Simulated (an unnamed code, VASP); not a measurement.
## AlCu6 in VASP and in the unnamed code

```xyz
7
Lattice="6.6412 0.0000 0.0000 -3.3206 5.7515 0.0000 0.0000 0.0000 2.4842" Properties=species:S:1:pos:R:3 pbc="T T T"
Al    0.0000    0.0000    1.2421
Cu    0.0000    2.4198    0.0000
Cu    1.2250    4.5416    0.0000
Cu   -1.2250    4.5416    0.0000
Cu    3.3206    3.3316    0.0000
Cu    2.0956    1.2099    0.0000
Cu    4.5456    1.2099    0.0000
```

Alike in both runs: functional PBE; k mesh 4 × 4 × 4; occupations gaussian, width 0.2 eV; no spin polarisation.

The unnamed code relaxed the structure, and its values are those at the end. VASP's run is a single point on that final structure, the one shown.

```csv
,VASP,unnamed code
version,VASP 6.6.1,unnamed code
potentials or method,"VASP PAW PBE potentials, release 64 (Al, Cu)","scalar-relativistic, plane waves, PAW"
plane-wave cutoff (eV),600,420
valence electrons in the cell,69,117
```

The unnamed code gave:

```
gap on the k mesh at the Fermi level (eV) : none
pressure (GPa)                            : -0.1
rms of the force components (eV/Å)        : 0.003
```

Problem. What did VASP give for the same quantities?

Solution. gap on the k mesh at the Fermi level (eV): none; pressure (GPa): 0.4; rms of the force components (eV/Å): 0.003.

A gap of «none» marks a metal or a gap that the smearing closes. VASP's potentials hold 69 valence electrons a cell and the unnamed code's 117, so a difference there can come from the potentials and not from the codes.

The k mesh is coarse, so the values compare programs but aren't converged.

Cost of the runs:

- unnamed code: 46 s of wall time on 1 thread of an Intel Xeon 6975P-C (Granite Rapids), started by `dft run input.yaml --threads 1 --pin off --max-ram 2560MiB --backend cpu --events-out ev --progress --plain --runs-dir out`.

Each run was timed once on a shared host, so it is rough. The unnamed code's time covers its whole relaxation, of 15 steps. The unnamed code was a development build. These times show the scale of the cost.
